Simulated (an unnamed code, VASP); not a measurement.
Zr4Si3 in VASP and in the unnamed code

```xyz
7
Lattice="-3.2616 3.2616 3.2616 3.2616 -3.2616 3.2616 3.2616 3.2616 -3.2616" Properties=species:S:1:pos:R:3 pbc="T T T"
Zr    1.7656    1.7656    1.7656
Zr    1.4960    1.4960   -1.4960
Zr    1.4960   -1.4960    1.4960
Zr   -1.4960    1.4960    1.4960
Si    3.2616    0.0000    0.0000
Si    0.0000    3.2616    0.0000
Si    0.0000    0.0000    3.2616
```

Alike in both runs: task relaxation of cell and atoms; functional PBE; k mesh 4 × 4 × 4; occupations gaussian, width 0.2 eV; no spin polarisation.

|  | VASP | unnamed code |
| --- | --- | --- |
| version | VASP 6.6.1 | unnamed code |
| potentials or method | VASP PAW PBE potentials, release 64 (Zr_sv, Si) | scalar-relativistic, plane waves, PAW |
| plane-wave cutoff (eV) | 600 | 420 |
| valence electrons in the cell | 60 | 60 |

|  | VASP | unnamed code | unnamed code less VASP |
| --- | --- | --- | --- |
| gap on the k mesh at the Fermi level, each at its own relaxed structure (eV) | none | none | - |
| relaxed volume (Å³/atom) | 19.25 | 19.32 | +0.075 |
| relaxed length of the cell vector where the two differ most in proportion (Å) | 5.594 | 5.601 | +0.0073 |

A gap of «none» marks a metal or a gap that the smearing closes.

Run times:

- unnamed code: 14 s of wall time on 1 thread of an Intel Xeon Platinum 8488C (Sapphire Rapids), started by `dft run input.yaml --threads 1 --pin off --max-ram 2560MiB --backend cpu --events-out ev --progress --plain --runs-dir out`.

Each run was timed once on a shared host, so it is rough. The unnamed code's time covers its whole relaxation, of 5 steps. The unnamed code was a development build.
